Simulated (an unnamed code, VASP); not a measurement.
**Two plane-wave programs on GaCuC4N4**

```
CELL_PARAMETERS angstrom
5.86284 0.00000 0.00000
0.00000 5.86284 0.00000
0.00000 0.00000 5.86284
ATOMIC_POSITIONS crystal
Ga 0.00000 0.00000 0.00000
Cu 0.50000 0.50000 0.50000
C 0.19357 0.19357 0.19357
C 0.19357 0.80643 0.80643
C 0.80643 0.19357 0.80643
C 0.80643 0.80643 0.19357
N 0.30805 0.30805 0.30805
N 0.30805 0.69195 0.69195
N 0.69195 0.30805 0.69195
N 0.69195 0.69195 0.30805
```

Alike in both runs: task relaxation of cell and atoms; functional PBE; k mesh 4 × 4 × 4; occupations gaussian, width 0.02 eV; no spin polarisation.

|  | VASP | unnamed code |
| --- | --- | --- |
| version | VASP 6.6.1 | unnamed code |
| potentials or method | VASP PAW PBE potentials, release 64 (Ga_d, Cu, C, N) | scalar-relativistic, plane waves, PAW |
| plane-wave cutoff (eV) | 600 | 420 |
| valence electrons in the cell | 60 | 68 |

```csv
,VASP,unnamed code,unnamed code less VASP
"gap on the k mesh at the Fermi level, each at its own relaxed structure (eV)",3.16,3.16,0.000
relaxed volume (Å³/atom),20.16,20.16,-0.001
relaxed length of the cell vector where the two differ most in proportion (Å),5.864,5.864,-0.0001
```

VASP's potentials hold 60 valence electrons a cell and the unnamed code's 68, so a difference there can come from the potentials and not from the codes.

Noted on VASP's run: the standard files for N, O and F lose accuracy on very short bonds.

Run times:

|  | VASP | unnamed code |
| --- | --- | --- |
| wall time | not given | 9.4 s |
| run on | 1 core | 1 thread |
| processor | virtual AMD Turin | AMD EPYC 9R45 (Zen 5) |
| launch command | `mpirun -np 1 vasp_std > vasp.out` | `dft run input.yaml --threads 1 --pin off --max-ram 2560MiB --backend cpu --events-out ev --progress --plain --runs-dir out` |

Each run was timed once on a shared host, so it is rough. The unnamed code's time covers its whole relaxation, of 3 steps. The unnamed code was a development build.
